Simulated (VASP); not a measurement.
# Si7O16 (a cell with a defect) in VASP: relaxation of the atoms with PBE+D3(BJ)

Aim: the relaxation of the atoms of Si7O16 (a cell with a defect) with PBE+D3(BJ).

Everything below comes from runs of VASP 6.6.1. Logs are shortened: lines on timing, memory, paths and dates and some standing lists are left out, and cuts for length are marked.

### 1 The cell of the first run

The cell holds a defect, 23 atoms: a = 5.930 Å, b = 5.930 Å, c = 5.341 Å, α = 90.00°, β = 90.00°, γ = 90.00°.

### 2 Relaxation of the atoms, PBE+D3(BJ)

File INCAR:

```
PREC = Accurate
ENCUT = 520
EDIFF = 1E-6
ISMEAR = -1
SIGMA = 0.05
LREAL = Auto
LASPH = True
NELM = 100
ALGO = Normal
ISIF = 2
LWAVE = False
LCHARG = False
GGA = PE
IVDW = 12
IBRION = 2
NSW = 80
EDIFFG = -0.03
```

File KPOINTS:

```
regular mesh
0
Gamma
  2 2 2
```

File POSCAR:

```
Si7O16
1.0
   -4.1929000000     -4.1929000000      0.0000000000
    4.1929000000     -4.1929000000      0.0000000000
    0.0000000000      0.0000000000      5.3408000000
Si O
7 16
Direct
    0.4890675000      0.4962727000     -0.0021059000
    0.5114718000      0.4976645000      0.5125078000
    0.0029953000      0.5032881000      0.7478945000
    0.0089193000     -0.0053879000      0.0010728000
    0.4957101000      0.0005922000      0.2410642000
   -0.0044227000     -0.0010669000      0.5068493000
    0.4994711000      0.0010476000      0.7527254000
    0.2031567000      0.5090114000      0.0027276000
    0.0037791000      0.1873102000      0.2533160000
    0.7995440000      0.5039451000     -0.0014667000
    0.0015992000      0.8046425000      0.2509338000
    0.1848719000      0.4947460000      0.4959770000
   -0.0038785000      0.1965901000      0.7536774000
    0.8072133000      0.5056443000      0.5020767000
    0.0000761000      0.8069092000      0.7544366000
    0.7002495000     -0.0016363000      0.0113520000
    0.5022384000      0.6989522000      0.2479672000
    0.2937425000     -0.0046533000      0.0037433000
    0.5013991000      0.3122036000      0.2569692000
    0.6881490000      0.0021145000      0.5044186000
    0.5052480000      0.6975017000      0.7401290000
    0.3088331000     -0.0000667000      0.5028170000
    0.4932881000      0.3091016000      0.7485432000
```

Potentials or basis: VASP PAW PBE potentials, release 64 (Si, O).

Run with:

```bash
$ cat potpaw_PBE.64/Si/POTCAR potpaw_PBE.64/O/POTCAR > POTCAR
$ mpirun -np 1 vasp_std > vasp.out
```

OUTCAR:

```text
PREC = Accurate
   ENCUT = 520
   EDIFF = 1E-6
   ISMEAR = -1
   LREAL = Auto
   LASPH = True
   NELM = 100
   ISIF = 2
   GGA = PE
   IVDW = 12
   IBRION = 2
   NSW = 80
   EDIFFG = -0.03
 IVDW          = 12

 ion  position               nearest neighbor table
   1  0.489  0.496  0.998-   8 1.70  23 1.73  19 1.76  17 1.80  21 1.82  10 1.84   2 2.60   2 2.75

   2  0.511  0.498  0.513-  23 1.69  21 1.70  19 1.75  14 1.76  17 1.85  12 1.94   1 2.60   1 2.75

   3  0.003  0.503  0.748-  12 1.73  14 1.75  15 1.80  10 1.80   8 1.81  13 1.82
   4  0.009  0.995  0.001-  18 1.69  15 1.73  11 1.75   9 1.77  13 1.78  16 1.83   6 2.64   6 2.70

   5  0.496  0.001  0.241-  16 1.73  18 1.74  22 1.78  17 1.79  20 1.81  19 1.85   7 2.61   7 2.73

   6  0.996  0.999  0.507-  15 1.75   9 1.76  13 1.76  11 1.79  20 1.82  22 1.86   4 2.64   4 2.70

   7  0.499  0.001  0.753-  20 1.74  22 1.75  21 1.80  18 1.81  16 1.82  23 1.83   5 2.61   5 2.73

   8  0.203  0.509  0.003-   1 1.70   3 1.81
   9  0.004  0.187  0.253-   6 1.76   4 1.77
  10  0.800  0.504  0.999-   3 1.80   1 1.84
  11  0.002  0.805  0.251-   4 1.75   6 1.79
  12  0.185  0.495  0.496-   3 1.73   2 1.94
  13  0.996  0.197  0.754-   6 1.76   4 1.78   3 1.82
  14  0.807  0.506  0.502-   3 1.75   2 1.76
  15  0.000  0.807  0.754-   4 1.73   6 1.75   3 1.80
  16  0.700  0.998  0.011-   5 1.73   7 1.82   4 1.83
  17  0.502  0.699  0.248-   5 1.79   1 1.80   2 1.85
  18  0.294  0.995  0.004-   4 1.69   5 1.74   7 1.81
  19  0.501  0.312  0.257-   2 1.75   1 1.76   5 1.85
  20  0.688  0.002  0.504-   7 1.74   5 1.81   6 1.82
  21  0.505  0.698  0.740-   2 1.70   7 1.80   1 1.82
  22  0.309  1.000  0.503-   7 1.75   5 1.78   6 1.86
  23  0.493  0.309  0.749-   2 1.69   1 1.73   7 1.83

  LATTYP: Found a simple tetragonal cell.
 ALAT       =     5.9296560457
 C/A-ratio  =     0.9006930518

  Lattice vectors:

 A1 = (  -4.1929000000,  -4.1929000000,   0.0000000000)
 A2 = (   4.1929000000,  -4.1929000000,   0.0000000000)
 A3 = (   0.0000000000,   0.0000000000,   5.3408000000)

Analysis of symmetry for initial positions (statically):
=====================================================================
 Subroutine PRICEL returns:
 Original cell was already a primitive cell.

 Routine SETGRP: Setting up the symmetry group for a
 simple tetragonal supercell.

 Subroutine GETGRP returns: Found  1 space group operations
 (whereof  1 operations were pure point group operations)
 out of a pool of 16 trial point group operations.

The static configuration has the point symmetry C_1 .

Analysis of symmetry for dynamics (positions and initial velocities):
=====================================================================
 Subroutine PRICEL returns:
 Original cell was already a primitive cell.

 Routine SETGRP: Setting up the symmetry group for a
 simple tetragonal supercell.

 Subroutine GETGRP returns: Found  1 space group operations
 (whereof  1 operations were pure point group operations)
 out of a pool of 16 trial point group operations.

The dynamic configuration has the point symmetry C_1 .

 Subroutine INISYM returns: Found  1 space group operations
 (whereof  1 operations are pure point group operations),
 and found     1 'primitive' translations

----------------------------------------------------------------------------------------

                                     Primitive cell

  volume of cell :     187.7869

  direct lattice vectors                    reciprocal lattice vectors
    -4.192900000 -4.192900000  0.000000000    -0.119249207 -0.119249207  0.000000000
     4.192900000 -4.192900000  0.000000000     0.119249207 -0.119249207  0.000000000
     0.000000000  0.000000000  5.340800000     0.000000000  0.000000000  0.187237867

  length of vectors
     5.929656046  5.929656046  5.340800000     0.168643846  0.168643846  0.187237867

  position of ions in fractional coordinates (direct lattice)
     0.489067500  0.496272700  0.997894100
     0.511471800  0.497664500  0.512507800
     0.002995300  0.503288100  0.747894500
     0.008919300  0.994612100  0.001072800
     0.495710100  0.000592200  0.241064200
     0.995577300  0.998933100  0.506849300
[... 15 lines left out ...]
     0.308833100  0.999933300  0.502817000
     0.493288100  0.309101600  0.748543200

  ion indices of the primitive-cell ions
   primitive index   ion index
                 1           1
                 2           2
                 3           3
                 4           4
                 5           5
                 6           6
[... 15 lines left out ...]
                22          22
                23          23

----------------------------------------------------------------------------------------

 KPOINTS: regular mesh

Automatic generation of k-mesh.
 Grid dimensions read from file:
 generate k-points for:    2    2    2

 Generating k-lattice:

  Cartesian coordinates                     Fractional coordinates (reciprocal lattice)
    -0.059624603 -0.059624603  0.000000000     0.500000000  0.000000000  0.000000000
     0.059624603 -0.059624603  0.000000000     0.000000000  0.500000000  0.000000000
     0.000000000  0.000000000  0.093618933     0.000000000  0.000000000  0.500000000

  Length of vectors
     0.084321923  0.084321923  0.093618933

  Shift w.r.t. Gamma in fractional coordinates (k-lattice)
     0.000000000  0.000000000  0.000000000

 Subroutine IBZKPT returns following result:
 ===========================================

 Found      8 irreducible k-points:

 Following reciprocal coordinates:
            Coordinates               Weight
  0.000000  0.000000  0.000000      1.000000
  0.500000  0.000000  0.000000      1.000000
  0.000000  0.500000  0.000000      1.000000
  0.500000  0.500000  0.000000      1.000000
  0.000000  0.000000  0.500000      1.000000
  0.500000  0.000000  0.500000      1.000000
  0.000000  0.500000  0.500000      1.000000
  0.500000  0.500000  0.500000      1.000000
   k-points           NKPTS =      8   k-points in BZ     NKDIM =      8   number of bands    NBANDS=     74
   number of dos      NEDOS =    301   number of ions     NIONS =     23
   total plane-waves  NPLWV =  92160
   dimension x,y,z NGX =    48 NGY =   48 NGZ =   40
   dimension x,y,z NGXF=    96 NGYF=   96 NGZF=   80
   ions per type =               7  16
   NGX,Y,Z   is equivalent  to a cutoff of  13.46, 13.46, 12.45 a.u.
   NGXF,Y,Z  is equivalent  to a cutoff of  26.91, 26.91, 24.90 a.u.
 SYSTEM =  unknown system
   PREC   = accura    normal or accurate (medium, high low for compatibility)
   ISTART =      0    job   : 0-new  1-cont  2-samecut
   ICHARG =      2    charge: 1-file 2-atom 10-const
   ISPIN  =      1    spin polarized calculation?
   LNONCOLLINEAR =      F non collinear calculations
   LSORBIT =      F    spin-orbit coupling
   LASPH  =      T    aspherical Exc in radial PAW
   ENCUT  =  520.0 eV  38.22 Ry    6.18 a.u.  11.03 11.03  9.93*2*pi/ulx,y,z
   NELM   =    100;   NELMIN=  2; NELMDL= -5     # of ELM steps
   EDIFF  = 0.1E-05   stopping-criterion for ELM
   LREAL  =      T    real-space projection
   EDIFFG = -.3E-01   stopping-criterion for IOM
   NSW    =     80    number of steps for IOM
   IBRION =      2    ionic relax: 0-MD 1-quasi-New 2-CG
   NFREE  =      1    steps in history (QN), initial steepest desc. (CG)
   ISIF   =      2    stress and relaxation
   ISYM   =      2    0-nonsym 1-usesym 2-fastsym
   POTIM  = 0.5000    time-step for ionic-motion
   TEBEG  =    0.0;   TEEND  =   0.0 temperature during run
   PSTRESS=    0.0 pullay stress
   NELECT =     124.0000    total number of electrons
   NUPDOWN=      -1.0000    fix difference up-down
   EMIN   =  10.00;   EMAX   =-10.00  energy-range for DOS
   EFERMI =   0.00;   METHOD = LEGACY
   ISMEAR =    -1;   SIGMA  =   0.05  broadening in eV -4-tet -1-fermi 0-gaus
   EFERMI_NEDOS =   21; number of points for ismear=-14 and -15
   IALGO  =     38    algorithm
   IMIX   =      4    mixing-type and parameters
     AMIX     =   0.40;   BMIX     =  1.00
     AMIX_MAG =   1.60;   BMIX_MAG =  1.00
  volume/ion in A,a.u.               =       8.16        55.10
  Fermi-wavevector in a.u.,A,eV,Ry     =   1.425587  2.693968 27.651083  2.032297
  Thomas-Fermi vector in A             =   2.545955
   LORBIT       =      0    0 simple, 1 ext, 2 COOP (PROOUT), +10 PAW based schemes
   GGA     = PE    functional components
   LHFCALC =     F    Hartree Fock is set to
   AEXX    =    0.0000 exact exchange contribution
   IVDW    =    12    specifies the selected vdW correction
   LEPSILON=     F    determine dielectric tensor
   LRPA    =     F    only Hartree local field effects (RPA)
 conjugate gradient relaxation of ions
 non-spin polarized calculation
  energy-cutoff  :      520.00
  volume of cell :      187.79
 maximum number of plane-waves:      5080
 NGX is ok and might be reduce to    48

--------------------------------------- Ionic step        1  -------------------------------------------

 number of electron     123.9999998 magnetization

 Free energy of the ion-electron system (eV)
  ---------------------------------------------------
  ext. energy  EPLUGINS =         0.00000000
  ---------------------------------------------------
  free energy    TOTEN  =      -164.36303574 eV

  energy without entropy =     -164.24214733  energy(sigma->0) =     -164.30259153

------------------------ aborting loop because EDIFF is reached ----------------------------------------

 Edisp (eV)   -4.87323

 E8    (eV) :    -1.6454

  FORCE on cell =-STRESS in cart. coord.  units (eV):
  Direction    XX          YY          ZZ          XY          YZ          ZX
  --------------------------------------------------------------------------------------
  -------------------------------------------------------------------------------------
  Total       4.85775     4.33568     4.12883    -0.34050     1.47804     0.97291
  in kB      41.44582    36.99156    35.22671    -2.90515    12.61051     8.30078
  external pressure =       37.89 kB  Pullay stress =        0.00 kB
[... 160 lines left out ...]
  FREE ENERGIE OF THE ION-ELECTRON SYSTEM (eV)
  ---------------------------------------------------
  free  energy   TOTEN  =      -170.2712254559 eV

  energy  without entropy=     -170.1300072114  energy(sigma->0) =     -170.20061633

[... ionic steps 4 to 13 ...]

--------------------------------------- Ionic step       14  -------------------------------------------

 number of electron     123.9999955 magnetization

------------------------ aborting loop because EDIFF is reached ----------------------------------------

 Edisp (eV)   -4.87288

 E8    (eV) :    -1.6454
[... 111 lines left out ...]
  energy  without entropy=     -170.4439461138  energy(sigma->0) =     -170.51216480

--------------------------------------- Ionic step       16  -------------------------------------------

 number of electron     123.9999953 magnetization

 Free energy of the ion-electron system (eV)
  ---------------------------------------------------
  ext. energy  EPLUGINS =         0.00000000
  ---------------------------------------------------
  free energy    TOTEN  =      -165.70776262 eV

  energy without entropy =     -165.57161654  energy(sigma->0) =     -165.63968958

 E-fermi :   6.2373     XC(G=0): -11.9084

 val. band max:        6.2351260383   @ k =   0.0000   0.5000   0.5000
 cond. band min:       6.2378282488   @ k =   0.0000   0.0000   0.0000
 fundamental gap:      0.0027022105
 Fermi energy:         6.2373083094

 k-point     1 :       0.0000    0.0000    0.0000
  band No.  band energies     occupation
      1     -15.6417      2.00000
      2     -14.0613      2.00000
      3     -13.4596      2.00000
      4     -13.1730      2.00000
      5     -13.0163      2.00000
      6     -12.6657      2.00000
[... 659 lines left out ...]
  FREE ENERGIE OF THE ION-ELECTRON SYSTEM (eV)
  ---------------------------------------------------
  free  energy   TOTEN  =      -170.5806325360 eV

  energy  without entropy=     -170.4444864564  energy(sigma->0) =     -170.51255950

 reached required accuracy - stopping structural energy minimisation
```

Run time: 36 min. Hardware: 1 thread of Intel Xeon Platinum 8259CL at 2.50GHz (Skylake/Cascade Lake), shared host; peak memory 0.35 GiB.

What came out:

* Free energy: -170.5806 eV
* Energy gained by relaxing: 58.5 meV/atom
* Ionic steps: 16
* Pressure after relaxing: 5.6 GPa
* Largest force after relaxing: 0.024 eV/Å
* Band gap on the k mesh: zero (bands 62 and 63 overlap by 0.26 eV)
* Dispersion energy per atom: -0.212 eV

Forces on the atoms (eV/Å):
```
Si  -0.011 -0.006  0.005
Si   0.005  0.009 -0.006
Si   0.001 -0.002  0.001
Si   0.000  0.003 -0.013
Si  -0.004  0.004 -0.001
Si  -0.003  0.004  0.005
Si   0.002  0.003 -0.002
O    0.005  0.007 -0.009
O   -0.007  0.005 -0.007
O    0.000 -0.005  0.009
O   -0.002 -0.009 -0.004
O   -0.001  0.000 -0.002
O    0.006  0.002 -0.001
O    0.002 -0.013  0.020
O   -0.005  0.003 -0.002
O    0.009  0.009  0.006
O    0.001 -0.001  0.005
O   -0.002 -0.005  0.000
O    0.004 -0.013  0.004
O    0.006  0.012 -0.003
O    0.002 -0.001  0.001
O   -0.010 -0.006 -0.010
O    0.004 -0.001  0.003
```

Step by step:
| step | energy change (eV) | largest force (eV/Å) | pressure (GPa) |
| --- | --- | --- | --- |
| 1 | 0.0000 | 3.7904 | 3.79 |
| 2 | -0.3360 | 4.5263 | 7.01 |
| 3 | -1.0350 | 1.6525 | 3.94 |
| 4 | -1.2711 | 0.6831 | 5.23 |
| 5 | -1.2713 | 0.6840 | 5.18 |
| 6 | -1.3261 | 0.4030 | 5.84 |
| 7 | -1.3291 | 0.4134 | 5.69 |
| 8 | -1.3388 | 0.1641 | 5.73 |
| 9 | -1.3393 | 0.1261 | 5.72 |
| 10 | -1.3424 | 0.0959 | 5.69 |
| 11 | -1.3425 | 0.1047 | 5.69 |
| 12 | -1.3436 | 0.0585 | 5.64 |
| 13 | -1.3436 | 0.0568 | 5.64 |
| 14 | -1.3441 | 0.0378 | 5.61 |
| 15 | -1.3441 | 0.0456 | 5.60 |
| 16 | -1.3444 | 0.0240 | 5.61 |

Final structure:
```
CELL_PARAMETERS angstrom
-4.19290 -4.19290 0.00000
4.19290 -4.19290 0.00000
0.00000 0.00000 5.34080
ATOMIC_POSITIONS crystal
Si 0.49928 0.50068 0.00370
Si 0.49996 0.50065 0.49923
Si 0.99964 0.50060 0.75155
Si 0.99978 0.00066 0.00135
Si 0.49974 0.00071 0.25175
Si 0.99975 0.00069 0.50244
Si 0.49977 0.00064 0.75174
O 0.20612 0.50080 0.98406
O 0.99975 0.18498 0.25196
O 0.79264 0.50044 0.98327
O 0.99948 0.81646 0.25192
O 0.20653 0.50069 0.51948
O 0.99992 0.19400 0.75183
O 0.79324 0.50022 0.51870
O 0.99959 0.80724 0.75177
O 0.69307 0.00078 0.00007
O 0.49977 0.69648 0.25150
O 0.30646 0.00052 0.00015
O 0.49944 0.30476 0.25148
O 0.69302 0.00084 0.50335
O 0.49980 0.69942 0.75144
O 0.30643 0.00060 0.50341
O 0.49954 0.30188 0.75149
```

Caveat: the k points lie up to 0.59 Å⁻¹ apart.
